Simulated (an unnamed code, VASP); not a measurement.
# Zr2TiB2 in VASP and in the unnamed code

```xyz
5
Lattice="-2.2229 2.2229 4.2808 2.2229 -2.2229 4.2808 2.2229 2.2229 -4.2808" Properties=species:S:1:pos:R:3 pbc="T T T"
Zr    0.0000    0.0000    2.7886
Zr    0.0000    0.0000    5.7729
Ti    0.0000    0.0000    0.0000
B     2.2229    0.0000    2.1404
B     0.0000    2.2229    2.1404
```

Change from the starting cell: species swapped into the YSi2Ru2 type (I4/mmm, No. 139).

Alike in both runs: functional PBE; k mesh 6 × 6 × 6; occupations gaussian, width 0.1 eV; no spin polarisation.

The unnamed code relaxed the structure, and its values are those at the end. VASP's run is a single point on that final structure, the one shown.

|  | VASP | unnamed code |
| --- | --- | --- |
| version | VASP 6.6.1 | unnamed code |
| potentials or method | VASP PAW PBE potentials, release 64 (Zr_sv, Ti_sv, B) | scalar-relativistic, plane waves, PAW |
| plane-wave cutoff (eV) | 640 | 420 |
| valence electrons in the cell | 42 | 42 |

VASP gave:

* gap on the k mesh at the Fermi level (eV): none
* pressure (GPa): -0.1
* rms of the force components (eV/Å): 0.009

**Question.** Estimate the unnamed code's values.

**Answer.** gap on the k mesh at the Fermi level (eV): none; pressure (GPa): -0.1; rms of the force components (eV/Å): 0.013.

A gap of «none» marks a metal or a gap that the smearing closes. With one functional, cell and mesh, what is left measures potentials, basis and numerics.

Time and hardware:

- unnamed code: 39 s of wall time on 1 thread of an Arm Neoverse V2, started by `dft run input.yaml --threads 1 --pin off --max-ram 2560MiB --backend cpu --events-out ev --progress --plain --runs-dir out`.

Each run was timed once on a host shared with other jobs, which can slow it. The unnamed code's time covers its whole relaxation, of 12 steps. The unnamed code was a development build. These times show the scale of the cost.
